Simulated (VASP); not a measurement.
# CoO (I4/mmm) in VASP: further runs

CoO is run at these levels: LDA; tasks: single point.

Program: VASP 6.6.1. These are calculated values, not measurements. Logs are shortened: lines on timing, memory, paths and dates and some standing lists are left out, and cuts for length are marked.

**1. The cell of the first run**

Symmetry: I4/mmm, No. 139, tetragonal system. Conventional cell: a = 3.056 Å, b = 3.056 Å, c = 4.270 Å, α = 90.00°, β = 90.00°, γ = 90.00°. Co (site symmetry 4/mmm) has 6 O at 2.13 to 2.16 Å within 2.8 Å. O (site symmetry 4/mmm) has 6 Co at 2.13 to 2.16 Å within 2.8 Å.

**2. Single point, LDA, collinear spin, ferromagnetic start**

INCAR

```
PREC = Accurate
ENCUT = 600
EDIFF = 1E-6
ISMEAR = 1
SIGMA = 0.15
LREAL = F
LASPH = T
NELM = 200
ALGO = Normal
ISIF = 2
LWAVE = F
LCHARG = F
ISPIN = 2
MAGMOM = 2.5 0
LORBIT = 11
LMAXMIX = 4
GGA = CA
NBANDS = 18
GGA_COMPAT = F
```

KPOINTS

```
Automatic mesh
0
Gamma
  11 11 11
```

POSCAR

```
CoO
1.0
   -1.5278443810      1.5278443810      2.1349781274
    1.5278443810     -1.5278443810      2.1349781274
    1.5278443810      1.5278443810     -2.1349781274
Co O
1 1
Direct
    0.0000000000      0.0000000000      0.0000000000
    0.5000000000      0.5000000000      0.0000000000
```

Potentials or basis: VASP PAW LDA potentials, release 64 (Co, O).

Started as:

```console
cat potpaw_LDA.64/Co/POTCAR potpaw_LDA.64/O/POTCAR > POTCAR
mpirun -np 1 vasp_std > vasp.out
```

OUTCAR:

```text
PREC = Accurate
   ENCUT = 600
   EDIFF = 1E-6
   ISMEAR = 1
   LREAL = F
   LASPH = T
   NELM = 200
   ISIF = 2
   ISPIN = 2
   LORBIT = 11
   GGA = CA

 ion  position               nearest neighbor table
   1  0.000  0.000  0.000-   2 2.13   2 2.13   2 2.16   2 2.16   2 2.16   2 2.16
   2  0.500  0.500  0.000-   1 2.13   1 2.13   1 2.16   1 2.16   1 2.16   1 2.16

  LATTYP: Found a body centered tetragonal cell.
 ALAT       =     3.0556887620
 C/A-ratio  =     1.3973793103

  Lattice vectors:

 A1 = (  -1.5278443810,   1.5278443810,   2.1349781274)
 A2 = (   1.5278443810,  -1.5278443810,   2.1349781274)
 A3 = (   1.5278443810,   1.5278443810,  -2.1349781274)

Analysis of symmetry for initial positions (statically):
=====================================================================
 Subroutine PRICEL returns:
 Original cell was already a primitive cell.

 Routine SETGRP: Setting up the symmetry group for a
 body centered tetragonal supercell.

 Subroutine GETGRP returns: Found 16 space group operations
 (whereof 16 operations were pure point group operations)
 out of a pool of 16 trial point group operations.

The static configuration has the point symmetry D_4h.

Analysis of symmetry for dynamics (positions and initial velocities):
=====================================================================
 Subroutine PRICEL returns:
 Original cell was already a primitive cell.

 Routine SETGRP: Setting up the symmetry group for a
 body centered tetragonal supercell.

 Subroutine GETGRP returns: Found 16 space group operations
 (whereof 16 operations were pure point group operations)
 out of a pool of 16 trial point group operations.

The dynamic configuration has the point symmetry D_4h.

Analysis of structural, dynamic, and magnetic symmetry:
=====================================================================
 Subroutine PRICEL returns:
 Original cell was already a primitive cell.

 Routine SETGRP: Setting up the symmetry group for a
 body centered tetragonal supercell.

 Subroutine GETGRP returns: Found 16 space group operations
 (whereof 16 operations were pure point group operations)
 out of a pool of 16 trial point group operations.

The overall configuration has the point symmetry D_4h.

 Subroutine INISYM returns: Found 16 space group operations
 (whereof 16 operations are pure point group operations),
 and found     1 'primitive' translations

[... 116 lines left out ...]
  Fermi-wavevector in a.u.,A,eV,Ry     =   1.489023  2.813845 30.166688  2.217189
  Thomas-Fermi vector in A             =   2.601984
   LORBIT       =     11    0 simple, 1 ext, 2 COOP (PROOUT), +10 PAW based schemes
   GGA     = CA    functional components
   LHFCALC =     F    Hartree Fock is set to
   AEXX    =    0.0000 exact exchange contribution
   IVDW    =     0    specifies the selected vdW correction
   LEPSILON=     F    determine dielectric tensor
   LRPA    =     F    only Hartree local field effects (RPA)
 spin polarized calculation
 Methfessel and Paxton  Order N= 1 SIGMA  =   0.15
  energy-cutoff  :      600.00
  volume of cell :       19.93
 maximum number of plane-waves:       678
   NGX = 13   NGY = 13   NGZ = 13

 number of electron      15.0000005 magnetization       2.8764888

 Free energy of the ion-electron system (eV)
  ---------------------------------------------------
  ext. energy  EPLUGINS =         0.00000000
  ---------------------------------------------------
  free energy    TOTEN  =       -14.56131682 eV

  energy without entropy =      -14.56142830  energy(sigma->0) =      -14.56135398

 E-fermi :   7.1975     XC(G=0): -12.7116

 val. band max:        7.1957324414   @ k =  -0.2727  -0.3636   0.1818
 cond. band min:       7.1989386011   @ k =   0.4545   0.2727   0.0000
 fundamental gap:      0.0032061597
 Fermi energy:         7.1974553864

 spin component 1

 k-point     1 :       0.0000    0.0000    0.0000
  band No.  band energies     occupation
      1     -12.5785      1.00000
      2       4.0214      1.00000
      3       4.0596      1.00000
      4       4.0596      1.00000
      5       4.2039      1.00000
      6       4.2039      1.00000
[... 493 lines left out ...]
     17      32.2138      0.00000
     18      32.3187      0.00000

 [... further k-points ...]

 spin component 2

 k-point     1 :       0.0000    0.0000    0.0000
  band No.  band energies     occupation
      1     -12.0509      1.00000
      2       4.6042      1.00000
      3       4.6564      1.00000
      4       4.6564      1.00000
      5       6.1505      1.00000
      6       6.1505      1.00000
[... 493 lines left out ...]
     17      32.9671      0.00000
     18      33.0366      0.00000

 [... further k-points ...]

------------------------ aborting loop because EDIFF is reached ----------------------------------------

  FORCE on cell =-STRESS in cart. coord.  units (eV):
  Direction    XX          YY          ZZ          XY          YZ          ZX
  --------------------------------------------------------------------------------------
  -------------------------------------------------------------------------------------
  Total       -2.9448867     -2.9448867     -3.0111563      0.0000000      0.0000000      0.0000000
  in kB     -236.6832434   -236.6832434   -242.0093869      0.0000000      0.0000000      0.0000000
  external PRESSURE =    -238.4586245 kB  Pullay stress =       0.0000000 kB

 VOLUME and BASIS-vectors are now :
 -----------------------------------------------------------------------------
  energy-cutoff  :      600.00
  volume of cell :       19.93
      direct lattice vectors                 reciprocal lattice vectors
    -1.527844381  1.527844381  2.134978127     0.000000000  0.327258460  0.234194437
     1.527844381 -1.527844381  2.134978127     0.327258460  0.000000000  0.234194437
     1.527844381  1.527844381 -2.134978127     0.327258460  0.327258460  0.000000000

 POSITION                                       TOTAL-FORCE (eV/Angst)
 -----------------------------------------------------------------------------------
      0.00000      0.00000      0.00000        -0.000000     -0.000000      0.000000
      0.00000      0.00000      2.13498         0.000000      0.000000     -0.000000
 -----------------------------------------------------------------------------------
    total drift:                               -0.000000      0.000000     -0.000000

  FREE ENERGIE OF THE ION-ELECTRON SYSTEM (eV)
  ---------------------------------------------------
  free  energy   TOTEN  =       -14.5613168214 eV

  energy  without entropy=      -14.5614283006  energy(sigma->0) =      -14.56135398

 total charge

# of ion       s       p       d       tot
------------------------------------------
    1        0.289   0.339   7.156   7.784
    2        1.542   3.370   0.000   4.913
--------------------------------------------------
tot          1.831   3.710   7.156  12.697

 magnetization (x)

# of ion       s       p       d       tot
------------------------------------------
    1        0.019   0.017   2.455   2.491
    2        0.028   0.293   0.000   0.320
--------------------------------------------------
tot          0.046   0.310   2.455   2.811
```

OSZICAR:

```text
N       E                     dE             d eps       ncg     rms          rms(c)
DAV:   1     0.862147757568E+02    0.86215E+02   -0.72919E+03  9320   0.107E+03
DAV:   2    -0.113196291876E+02   -0.97534E+02   -0.83565E+02  9510   0.239E+02
DAV:   3    -0.171673449325E+02   -0.58477E+01   -0.56413E+01 10602   0.616E+01
DAV:   4    -0.172319213993E+02   -0.64576E-01   -0.64514E-01 10984   0.612E+00
DAV:   5    -0.172333604142E+02   -0.14390E-02   -0.14388E-02 11424   0.924E-01    0.154E+01
DAV:   6    -0.164201200696E+02    0.81324E+00   -0.19089E+01 11480   0.630E+01    0.228E+01
DAV:   7    -0.147325651291E+02    0.16876E+01   -0.10647E+01 11500   0.528E+01    0.795E+00
DAV:   8    -0.145927819995E+02    0.13978E+00   -0.46101E-01 12446   0.946E+00    0.416E+00
DAV:   9    -0.145840286054E+02    0.87534E-02   -0.33321E-01 13466   0.918E+00    0.288E+00
DAV:  10    -0.145675205529E+02    0.16508E-01   -0.62972E-02 13482   0.425E+00    0.113E+00
DAV:  11    -0.145618018805E+02    0.57187E-02   -0.47764E-02 12926   0.336E+00    0.402E-01
DAV:  12    -0.145613485891E+02    0.45329E-03   -0.46161E-03 12854   0.794E-01    0.761E-02
DAV:  13    -0.145613476998E+02    0.88925E-06   -0.22903E-04 10224   0.121E-01    0.748E-02
DAV:  14    -0.145613255723E+02    0.22128E-04   -0.11201E-05 12618   0.359E-02    0.363E-02
DAV:  15    -0.145613200061E+02    0.55662E-05   -0.45930E-05 12116   0.640E-02    0.224E-02
DAV:  16    -0.145613179190E+02    0.20871E-05   -0.41198E-06  9894   0.210E-02    0.123E-02
DAV:  17    -0.145613168245E+02    0.10945E-05   -0.46017E-06  5122   0.151E-02    0.656E-03
DAV:  18    -0.145613168214E+02    0.31598E-08   -0.76341E-07  4990   0.132E-02
   1 F= -.14561317E+02 E0= -.14561354E+02  d E =0.111479E-03  mag=     2.8766
```

stdout:

```text
POSCAR found type information on POSCAR CoO
 POSCAR found :  2 types and       2 ions
 scaLAPACK will be used
 LDA part: xc-table for (Slater(with rela. corr.)+CA(PZ))
 , standard interpolation
 POSCAR, INCAR and KPOINTS ok, starting setup
 FFT: planning ... GRIDC
 FFT: planning ... GRID_SOFT
 FFT: planning ... GRID
 WAVECAR not read
 entering main loop
```

Run time: 2.4 min. Hardware: 1 thread of Intel Xeon 8259CL, shared host; peak memory 0.2 GiB.

Results:

- Free energy: -14.5613 eV
- Pressure: -23.8 GPa
- Net moment: 2.88 μB per cell
- Site moments: Co +2.49; O +0.32 μB
- Valence electrons inside the program's atomic spheres: Co 7.78; O 4.91

Stress tensor (GPa, compression positive):
```
-23.67   0.00   0.00
  0.00 -23.67   0.00
  0.00   0.00 -24.20
```

Levels at points of the mesh, in eV from the Fermi level:
Spin up:
| k point | band 6 | band 7 | band 8 | band 9 | band 10 | band 11 | band 12 | band 13 |
| --- | --- | --- | --- | --- | --- | --- | --- | --- |
| (0.00, 0.00, 0.00) | -2.99 | -2.98 | -2.98 | -2.93 | 0.79 | 16.53 | 17.69 | 17.69 |
Spin down:
```csv
k point,band 2,band 3,band 4,band 5,band 6,band 7,band 8,band 9,band 10,band 11
"(0.00, 0.00, 0.00)",-2.59,-2.54,-2.54,-1.05,-1.05,-0.99,-0.39,-0.39,1.33,16.62
```

Caveat: the cell stands under tension; a cell with one magnetic atom can't hold antiferromagnetic order, which such compounds often take; semilocal functionals often make such compounds metallic where correlation or magnetic order opens a gap, which also shifts bond lengths. With open d or f shells a metallic result of LDA can be an artefact of self-interaction; +U or a hybrid may open a gap.

**3. Single point, LDA, collinear spin, ferromagnetic start**

This run uses another cell than the first one, of 10.16 Å³/atom.

INCAR

```
ALGO = Normal ; EDIFF = 1E-6
ENCUT = 600 ; GGA_COMPAT = F
ISIF = 2 ; ISMEAR = 1
ISPIN = 2 ; LASPH = T
LCHARG = T ; LELF = T
LMAXMIX = 4 ; LORBIT = 11
LREAL = F ; LVHAR = T
LWAVE = F ; MAGMOM = 2.5 0
NBANDS = 18 ; NELM = 200
PREC = Accurate ; SIGMA = 0.15
```

KPOINTS

```
k-points
0
Gamma
  11 11 11
```

POSCAR

```
CoO
1.0
   -1.5375761362      1.5375761362      2.1485770808
    1.5375761362     -1.5375761362      2.1485770808
    1.5375761362      1.5375761362     -2.1485770808
Co O
1 1
Direct
    0.0000000000      0.0000000000      0.0000000000
    0.5000000000      0.5000000000      0.0000000000
```

Potentials or basis: VASP PAW LDA potentials, release 64 (Co, O).

Started as:

```console
cat potpaw_LDA.64/Co/POTCAR potpaw_LDA.64/O/POTCAR > POTCAR
mpirun -np 1 vasp_std > vasp.out
```

It took 2.2 min on 1 thread of Intel Xeon 8259CL, shared host; peak memory 0.2 GiB.

The run converged. Its results:

| Property | Result |
| --- | --- |
| Free energy | -14.5027 eV |
| Pressure | -25.8 GPa |
| Net moment | 2.92 μB per cell |
| Site moments | Co +2.52; O +0.33 μB |
| Valence electrons inside the program's atomic spheres | Co 7.75; O 4.91 |

Stress tensor (GPa, compression positive):
```
-25.59   0.00   0.00
  0.00 -25.59   0.00
  0.00   0.00 -26.23
```

Levels at points of the mesh, in eV from the Fermi level:
Spin up:
```csv
k point,band 6,band 7,band 8,band 9,band 10,band 11,band 12,band 13
"(0.00, 0.00, 0.00)",-2.98,-2.98,-2.98,-2.92,0.69,16.47,17.54,17.54
```
Spin down:
```tsv
k point	band 3	band 4	band 5	band 6	band 7	band 8	band 9	band 10
(0.00, 0.00, 0.00)	-2.45	-2.45	-1.01	-1.01	-0.95	-0.36	-0.36	1.24
```

Caveat: the cell stands under tension; a cell with one magnetic atom can't hold antiferromagnetic order, which such compounds often take; semilocal functionals often make such compounds metallic where correlation or magnetic order opens a gap, which also shifts bond lengths. With open d or f shells a metallic result of LDA can be an artefact of self-interaction; +U or a hybrid may open a gap.
